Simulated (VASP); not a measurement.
Set up this calculation in VASP 6.6.1, as the native input.

* Task: single point
* Functional: PBE
* Potentials or basis: VASP PAW PBE potentials, release 64 (Fe)
* Cutoff: 520 eV
* k mesh: 22 × 22 × 22
* Occupations: gaussian, width 0.05 eV
* Spin: no spin polarisation
* Dipole correction: no
* Further INCAR settings: ALGO = Normal; EDIFF = 1e-06; NBANDS = 10

The structure of Fe lies in POSCAR:

```
Fe
1.0
   -1.4155932657      1.4155932657      1.4155932657
    1.4155932657     -1.4155932657      1.4155932657
    1.4155932657      1.4155932657     -1.4155932657
Fe
1
Direct
    0.0000000000      0.0000000000      0.0000000000
```

The input as run:

INCAR

```
PREC     = Accurate       # precision mode
ENCUT    = 520            # plane-wave cutoff, eV
EDIFF    = 1E-6           # SCF threshold, eV
ISMEAR   = 0              # smearing method
SIGMA    = 0.05           # smearing width, eV
LREAL    = F              # projectors in reciprocal space
LASPH    = T              # aspherical terms in the spheres
NELM     = 80             # most SCF steps
ALGO     = Normal         # electronic algorithm
ISIF     = 2              # what is computed and relaxed
LWAVE    = F              # write WAVECAR
LCHARG   = T              # write CHGCAR
GGA      = PE             # functional
LELF     = T              # ELF
LVHAR    = T            
NBANDS   = 10             # bands
```

KPOINTS

```
regular mesh
0
Gamma
  22 22 22
```

Potentials or basis: VASP PAW PBE potentials, release 64 (Fe).

The run is started by

```bash
$ cat potpaw_PBE.64/Fe/POTCAR > POTCAR
$ mpirun -np 1 vasp_std > vasp.out
```

It gave:

```yaml
Pressure: -18.0 GPa
Band_gap_on_the_k_mesh: zero (band 4 reaches 6.80 eV, above the bottom of band 5 at 4.93 eV)
```

Caveat: the run has no spin polarisation.

Wall time 11 s on 1 thread of Intel(R) Xeon(R) 6975P-C (Granite Rapids) (shared host), peak memory 0.14 GiB.
